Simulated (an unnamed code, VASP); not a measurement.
ZnSe: VASP beside the unnamed code

The input POSCAR:

```
ZnSe
1.0
    0.0000000000      2.8324246769      2.8324246769
    2.8324246769      0.0000000000      2.8324246769
    2.8324246769      2.8324246769      0.0000000000
Zn Se
1 1
Direct
    0.0000000000      0.0000000000      0.0000000000
    0.2500000000      0.2500000000      0.2500000000
```

The input INCAR.step1:

```
SYSTEM = ZnSe
PREC = Accurate
ENCUT = 450
EDIFF = 1E-5
ISMEAR = 0
SIGMA = 0.01
LREAL = .False.
LASPH = .True.
NELM = 120
ALGO = Normal
ISIF = 2
LWAVE = .True.
LCHARG = .False.
NBANDS = 16
GGA = PE
GGA_COMPAT = .False.
KPAR = 8
```

Contents of INCAR.step2:

```
SYSTEM = ZnSe
PREC = Accurate
ENCUT = 450
EDIFF = 1E-6
ISMEAR = 0
SIGMA = 0.01
LREAL = .False.
LASPH = .True.
NELM = 120
ALGO = Normal
ISIF = 2
LWAVE = .False.
LCHARG = .False.
GGA = PE
LHFCALC = .True.
AEXX = 0.35
HFSCREEN = 0.1
PRECFOCK = Normal
NBANDS = 16
ISTART = 1
GGA_COMPAT = .False.
KPAR = 8
```

File KPOINTS:

```
Automatic mesh
0
Gamma
  4 4 4
  0 0 0
```

Input for the unnamed code:

```yaml
crystal:
  lattice:
    - [0.0, 2.8324246769, 2.8324246769]
    - [2.8324246769, 0.0, 2.8324246769]
    - [2.8324246769, 2.8324246769, 0.0]
  atoms:
    - { symbol: Zn, position: [0.0, 0.0, 0.0] }
    - { symbol: Se, position: [0.25, 0.25, 0.25] }
kpoints:
  mp_grid: { grid: [4, 4, 4] }
hamiltonian:
  xc: { exchange: pbe, correlation: pbe, exx: { coeff: 0.35, omega: 0.1 } }
scf:
  occupations: { method: fixed }
  n_extra_bands: 4
output:
  forces: true
  stress: true
  eigenvalues: true
```

Alike in both runs: task single point; functional PBE-based screened hybrid with a share of 0.35 of exact exchange and HFSCREEN = 0.1; k mesh 4 × 4 × 4; no spin polarisation.

```csv
,VASP,unnamed code
version,VASP 6.6.1,unnamed code
potentials or method,"VASP PAW PBE potentials, release 64 (Zn, Se)",plane waves
plane-wave cutoff (eV),450,420
occupations,"gaussian, width 0.01 eV",fixed
valence electrons in the cell,18,28
```

```tsv
	VASP	unnamed code	unnamed code less VASP
gap on the k mesh at the Fermi level (eV)	3.40	3.38	-0.019
pressure (GPa)	0.7	1.1	+0.36
```

VASP's potentials were made for PBE, not for PBE-based screened hybrid. VASP's potentials hold 18 valence electrons a cell and the unnamed code's 28, so a difference there can come from the potentials and not from the codes. The unnamed code's warnings: stress exchange threshold loose, stress scf threshold loose.

The k mesh is coarse, so the values compare programs but aren't converged.

Cost of the runs:

|  | VASP | unnamed code |
| --- | --- | --- |
| wall time | not given | 57 s |
| run on | 8 cores (one MPI rank each) | 4 threads |
| processor | Intel Xeon 6975P-C (Granite Rapids) | not recorded |
| launch command | `mpirun -np 8 vasp_std > vasp.out` | `dft run input.yaml --threads 4 --pin off --max-ram 3686MiB --backend cpu --events-out ev --progress --plain --runs-dir out` |

Each run was timed once on a host shared with other jobs, which can slow it. A run may also have computed things that aren't shown. The unnamed code was a development build. These times show the scale of the cost.
